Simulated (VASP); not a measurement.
# LaNb2F3 (R-3m) in VASP: a series of runs

LaNb2F3 is run at these levels: PBE; tasks: single point.

Everything below comes from runs of VASP 6.6.1. Logs are shortened: lines on timing, memory, paths and dates and some standing lists are left out, and cuts for length are marked.

## Step 1: The cell of the first run

It takes space group R-3m (No. 166, trigonal). Conventional cell: a = 5.172 Å, b = 5.172 Å, c = 12.391 Å, α = 90.00°, β = 90.00°, γ = 120.00°. La (site symmetry -3m) has 6 F at 2.55 Å and 6 Nb at 3.03 Å within 3.4 Å. Within 3.9 Å of Nb (site symmetry 3m) lie 9 F at 3.00 Å and 3 La at 3.03 Å and 4 Nb at 3.06 to 3.17 Å. Within 3.4 Å of F (site symmetry 2/m) lie 2 La at 2.55 Å and 4 F at 2.59 Å and 6 Nb at 3.00 Å.

The cell was generated, and may not be a known phase.

## Step 2: Single point, PBE

Contents of INCAR:

```
  ALGO = Normal
  EDIFF = 1E-6
  ENCUT = 520
  GGA = PE
  ISIF = 2
  ISMEAR = 0
  LASPH = True
  LCHARG = True
  LELF = True
  LREAL = False
  LVHAR = True
  LWAVE = False
  NBANDS = 38
  NELM = 60
  PREC = Accurate
  SIGMA = 0.1
```

Contents of KPOINTS:

```
k-points
0
Gamma
  6 6 6
```

Contents of POSCAR:

```
LaNb2F3
1.0
    2.5861851300      1.4931346800      4.1303042500
   -2.5861851300      1.4931346800      4.1303042500
    0.0000000000     -2.9862693600      4.1303042500
La Nb F
1 2 3
Direct
    0.0000000000      0.0000000000      0.0000000000
    0.6234436000      0.6234436000      0.6234436000
    0.3765564000      0.3765564000      0.3765564000
    0.0000000000      0.5000000000      0.0000000000
    0.5000000000      0.0000000000      0.0000000000
    0.0000000000      0.0000000000      0.5000000000
```

Potentials or basis: VASP PAW PBE potentials, release 64 (La, Nb_sv, F).

The run is started by

```sh
cat potpaw_PBE.64/La/POTCAR potpaw_PBE.64/Nb_sv/POTCAR potpaw_PBE.64/F/POTCAR > POTCAR
mpirun -np 1 vasp_std > vasp.out
```

OUTCAR:

```text
EDIFF = 1E-6
   ENCUT = 520
   GGA = PE
   ISIF = 2
   ISMEAR = 0
   LASPH = True
   LREAL = False
   NELM = 60
   PREC = Accurate

 ion  position               nearest neighbor table
   1  0.000  0.000  0.000-   6 2.55   6 2.55   4 2.55   5 2.55   4 2.55   5 2.55   3 3.03   2 3.03
                             3 3.03   2 3.03   3 3.03   2 3.03
   2  0.623  0.623  0.623-   1 3.03   1 3.03   1 3.03
   3  0.377  0.377  0.377-   1 3.03   1 3.03   1 3.03
   4  0.000  0.500  0.000-   1 2.55   1 2.55
   5  0.500  0.000  0.000-   1 2.55   1 2.55
   6  0.000  0.000  0.500-   1 2.55   1 2.55

  LATTYP: Found a trigonal (rhomboedric) cell.
 ALAT       =     5.0967850550
 COS(alpha) =     0.4850600589

  Lattice vectors:

 A1 = (   2.5861851300,   1.4931346800,   4.1303042500)
 A2 = (  -2.5861851300,   1.4931346800,   4.1303042500)
 A3 = (   0.0000000000,  -2.9862693600,   4.1303042500)

Analysis of symmetry for initial positions (statically):
=====================================================================
 Subroutine PRICEL returns:
 Original cell was already a primitive cell.

 Routine SETGRP: Setting up the symmetry group for a
 trigonal (rhombohedral) supercell.

 Subroutine GETGRP returns: Found 12 space group operations
 (whereof 12 operations were pure point group operations)
 out of a pool of 12 trial point group operations.

The static configuration has the point symmetry D_3d.

Analysis of symmetry for dynamics (positions and initial velocities):
=====================================================================
 Subroutine PRICEL returns:
 Original cell was already a primitive cell.

 Routine SETGRP: Setting up the symmetry group for a
 trigonal (rhombohedral) supercell.

 Subroutine GETGRP returns: Found 12 space group operations
 (whereof 12 operations were pure point group operations)
 out of a pool of 12 trial point group operations.

The dynamic configuration has the point symmetry D_3d.

 Subroutine INISYM returns: Found 12 space group operations
 (whereof 12 operations are pure point group operations),
 and found     1 'primitive' translations

----------------------------------------------------------------------------------------

                                     Primitive cell

  volume of cell :      95.6956

  direct lattice vectors                    reciprocal lattice vectors
     2.586185130  1.493134680  4.130304250     0.193334961  0.111621992  0.080704305
    -2.586185130  1.493134680  4.130304250    -0.193334961  0.111621992  0.080704305
     0.000000000 -2.986269360  4.130304250     0.000000000 -0.223243983  0.080704305

  length of vectors
     5.096785055  5.096785055  5.096785054     0.237383784  0.237383784  0.237383784

  position of ions in fractional coordinates (direct lattice)
     0.000000000  0.000000000  0.000000000
     0.623443600  0.623443600  0.623443600
     0.376556400  0.376556400  0.376556400
     0.000000000  0.500000000  0.000000000
     0.500000000  0.000000000  0.000000000
     0.000000000  0.000000000  0.500000000

  ion indices of the primitive-cell ions
   primitive index   ion index
                 1           1
                 2           2
                 3           3
                 4           4
                 5           5
                 6           6

----------------------------------------------------------------------------------------

 KPOINTS: k-points

Automatic generation of k-mesh.
 Grid dimensions read from file:
 generate k-points for:    6    6    6

 Generating k-lattice:

  Cartesian coordinates                     Fractional coordinates (reciprocal lattice)
     0.032222493  0.018603665  0.013450717     0.166666667  0.000000000  0.000000000
    -0.032222493  0.018603665  0.013450717     0.000000000  0.166666667  0.000000000
     0.000000000 -0.037207331  0.013450717     0.000000000  0.000000000  0.166666667

  Length of vectors
     0.039563964  0.039563964  0.039563964

  Shift w.r.t. Gamma in fractional coordinates (k-lattice)
     0.000000000  0.000000000  0.000000000

 Subroutine IBZKPT returns following result:
 ===========================================

 Found     32 irreducible k-points:

 Following reciprocal coordinates:
            Coordinates               Weight
  0.000000  0.000000  0.000000      1.000000
  0.166667  0.000000  0.000000      6.000000
  0.333333 -0.000000  0.000000      6.000000
  0.500000  0.000000  0.000000      3.000000
  0.166667  0.166667  0.000000      6.000000
  0.333333  0.166667  0.000000     12.000000
[... 16 lines left out ...]
  0.500000  0.500000  0.166667      6.000000
 -0.333333  0.500000  0.166667     12.000000
 [... further k-points ...]
   k-points           NKPTS =     32   k-points in BZ     NKDIM =     32   number of bands    NBANDS=     38
   number of dos      NEDOS =    301   number of ions     NIONS =      6
   total plane-waves  NPLWV =  64000
   dimension x,y,z NGX =    40 NGY =   40 NGZ =   40
   dimension x,y,z NGXF=    80 NGYF=   80 NGZF=   80
   ions per type =               1   2   3
   NGX,Y,Z   is equivalent  to a cutoff of  13.05, 13.05, 13.05 a.u.
   NGXF,Y,Z  is equivalent  to a cutoff of  26.09, 26.09, 26.09 a.u.
 SYSTEM =  unknown system
   PREC   = accura    normal or accurate (medium, high low for compatibility)
   ISTART =      0    job   : 0-new  1-cont  2-samecut
   ICHARG =      2    charge: 1-file 2-atom 10-const
   ISPIN  =      1    spin polarized calculation?
   LNONCOLLINEAR =      F non collinear calculations
   LSORBIT =      F    spin-orbit coupling
   LASPH  =      T    aspherical Exc in radial PAW
   ENCUT  =  520.0 eV  38.22 Ry    6.18 a.u.   9.48  9.48  9.48*2*pi/ulx,y,z
   NELM   =     60;   NELMIN=  2; NELMDL= -5     # of ELM steps
   EDIFF  = 0.1E-05   stopping-criterion for ELM
   LREAL  =      F    real-space projection
   EDIFFG = 0.1E-04   stopping-criterion for IOM
   NSW    =      0    number of steps for IOM
   IBRION =     -1    ionic relax: 0-MD 1-quasi-New 2-CG
   NFREE  =      0    steps in history (QN), initial steepest desc. (CG)
   ISIF   =      2    stress and relaxation
   ISYM   =      2    0-nonsym 1-usesym 2-fastsym
   POTIM  = 0.5000    time-step for ionic-motion
   TEBEG  =    0.0;   TEEND  =   0.0 temperature during run
   PSTRESS=    0.0 pullay stress
   NELECT =      58.0000    total number of electrons
   NUPDOWN=      -1.0000    fix difference up-down
   EMIN   =  10.00;   EMAX   =-10.00  energy-range for DOS
   EFERMI =   0.00;   METHOD = LEGACY
   ISMEAR =     0;   SIGMA  =   0.10  broadening in eV -4-tet -1-fermi 0-gaus
   EFERMI_NEDOS =   21; number of points for ismear=-14 and -15
   IALGO  =     38    algorithm
   IMIX   =      4    mixing-type and parameters
     AMIX     =   0.40;   BMIX     =  1.00
     AMIX_MAG =   1.60;   BMIX_MAG =  1.00
  volume/ion in A,a.u.               =      15.95       107.63
  Fermi-wavevector in a.u.,A,eV,Ry     =   1.385437  2.618097 26.115518  1.919436
  Thomas-Fermi vector in A             =   2.509847
   LORBIT       =      0    0 simple, 1 ext, 2 COOP (PROOUT), +10 PAW based schemes
   GGA     = PE    functional components
   LHFCALC =     F    Hartree Fock is set to
   AEXX    =    0.0000 exact exchange contribution
   IVDW    =     0    specifies the selected vdW correction
   LEPSILON=     F    determine dielectric tensor
   LRPA    =     F    only Hartree local field effects (RPA)
 non-spin polarized calculation
 Gauss-broadening in eV      SIGMA  =   0.10
  energy-cutoff  :      520.00
  volume of cell :       95.70
 maximum number of plane-waves:      2631
 NGX is ok and might be reduce to    40

 number of electron      57.9999981 magnetization

 Free energy of the ion-electron system (eV)
  ---------------------------------------------------
  ext. energy  EPLUGINS =         0.00000000
  ---------------------------------------------------
  free energy    TOTEN  =       -36.57714147 eV

  energy without entropy =      -36.55189002  energy(sigma->0) =      -36.56451574

 E-fermi :   7.9197     XC(G=0): -11.0829

 val. band max:        7.8947496966   @ k =   0.5000   0.3333   0.0000
 cond. band min:       7.9232213518   @ k =   0.3333   0.3333   0.0000
 fundamental gap:      0.0284716552
 Fermi energy:         7.9197487263

 k-point     1 :       0.0000    0.0000    0.0000
  band No.  band energies     occupation
      1     -47.2906      2.00000
      2     -47.2219      2.00000
      3     -23.8945      2.00000
      4     -23.4168      2.00000
      5     -23.4119      2.00000
      6     -23.4119      2.00000
[... 30 lines left out ...]
     37      10.9652      0.00000
     38      10.9782      0.00000

 k-point     2 :       0.1667    0.0000    0.0000
  band No.  band energies     occupation
      1     -47.2875      2.00000
      2     -47.2250      2.00000
      3     -23.9436      2.00000
      4     -23.4330      2.00000
      5     -23.4200      2.00000
      6     -23.3907      2.00000
[... 30 lines left out ...]
     37      10.8648      0.00000
     38      11.1962      0.00000

 k-point     3 :       0.3333   -0.0000    0.0000
  band No.  band energies     occupation
      1     -47.2801      2.00000
      2     -47.2324      2.00000
      3     -24.0346      2.00000
      4     -23.4503      2.00000
      5     -23.4345      2.00000
      6     -23.3151      2.00000
[... 30 lines left out ...]
     37      11.0176      0.00000
     38      11.1740      0.00000

 k-point     4 :       0.5000    0.0000    0.0000
  band No.  band energies     occupation
      1     -47.2753      2.00000
      2     -47.2371      2.00000
      3     -24.0766      2.00000
      4     -23.4564      2.00000
      5     -23.4411      2.00000
      6     -23.2407      2.00000
[... 30 lines left out ...]
     37      11.0573      0.00000
     38      11.1230      0.00000
[... 703 lines left out ...]
      4     -23.4614      2.00000
      5     -23.3965      2.00000
      6     -23.3183      2.00000
[... 30 lines left out ...]
     37      11.1019      0.00000
     38      11.2003      0.00000

 k-point    23 :       0.5000    0.5000    0.1667
  band No.  band energies     occupation
      1     -47.2628      2.00000
      2     -47.2496      2.00000
      3     -24.0070      2.00000
      4     -23.4613      2.00000
      5     -23.4453      2.00000
      6     -23.3466      2.00000
[... 30 lines left out ...]
     37      11.0646      0.00000
     38      11.1117      0.00000

 k-point    24 :      -0.3333    0.5000    0.1667
  band No.  band energies     occupation
      1     -47.2601      2.00000
      2     -47.2523      2.00000
      3     -24.0618      2.00000
      4     -23.4744      2.00000
      5     -23.3902      2.00000
      6     -23.3287      2.00000
[... 30 lines left out ...]
     37      11.0911      0.00000
     38      11.2080      0.00000

 [... further k-points ...]
[... 5 lines left out ...]
  --------------------------------------------------------------------------------------
  -------------------------------------------------------------------------------------
  Total        1.8504574      1.8504574     -8.1167820      0.0000000     -0.0000000      0.0000000
  in kB       30.9811672     30.9811672   -135.8947182      0.0000000     -0.0000000      0.0000000
  external PRESSURE =     -24.6441279 kB  Pullay stress =       0.0000000 kB

 VOLUME and BASIS-vectors are now :
 -----------------------------------------------------------------------------
  energy-cutoff  :      520.00
  volume of cell :       95.70
      direct lattice vectors                 reciprocal lattice vectors
     2.586185130  1.493134680  4.130304250     0.193334961  0.111621992  0.080704305
    -2.586185130  1.493134680  4.130304250    -0.193334961  0.111621992  0.080704305
     0.000000000 -2.986269360  4.130304250     0.000000000 -0.223243983  0.080704305

 POSITION                                       TOTAL-FORCE (eV/Angst)
 -----------------------------------------------------------------------------------
      0.00000      0.00000      0.00000        -0.000000     -0.000000      0.000000
      0.00000      0.00000      7.72504        -0.000000     -0.000000     -0.683590
      0.00000      0.00000      4.66588        -0.000000      0.000000      0.683590
     -1.29309      0.74657      2.06515         0.000000     -0.000000      0.000000
      1.29309      0.74657      2.06515        -0.000000     -0.000000      0.000000
      0.00000     -1.49313      2.06515        -0.000000     -0.000000      0.000000
 -----------------------------------------------------------------------------------
    total drift:                               -0.000000      0.000000     -0.000000

  FREE ENERGIE OF THE ION-ELECTRON SYSTEM (eV)
  ---------------------------------------------------
  free  energy   TOTEN  =       -36.5771414657 eV

  energy  without entropy=      -36.5518900205  energy(sigma->0) =      -36.56451574
```

Run time: 5.3 min. Hardware: 1 thread of Intel Xeon 6975P-C (Granite Rapids), shared host; peak memory 0.31 GiB.

Results:

* Free energy: -36.5771 eV
* Pressure: -2.5 GPa
* Largest force: 0.684 eV/Å
* Band gap on the k mesh: zero (bands 29 and 30 overlap by 0.62 eV)

Forces on the atoms (eV/Å):
```
La   0.000  0.000  0.000
Nb   0.000  0.000 -0.684
Nb   0.000  0.000  0.684
F    0.000  0.000  0.000
F    0.000  0.000  0.000
F    0.000  0.000  0.000
```

Caveat: the stress differs along the axes, from -14 to 3 GPa; spin-orbit coupling is left out, which moves the levels of the heavy elements.

(Part 1 of 2 ends here.)

The gap in the log of VASP goes by the Fermi energy; the results here count the filled bands.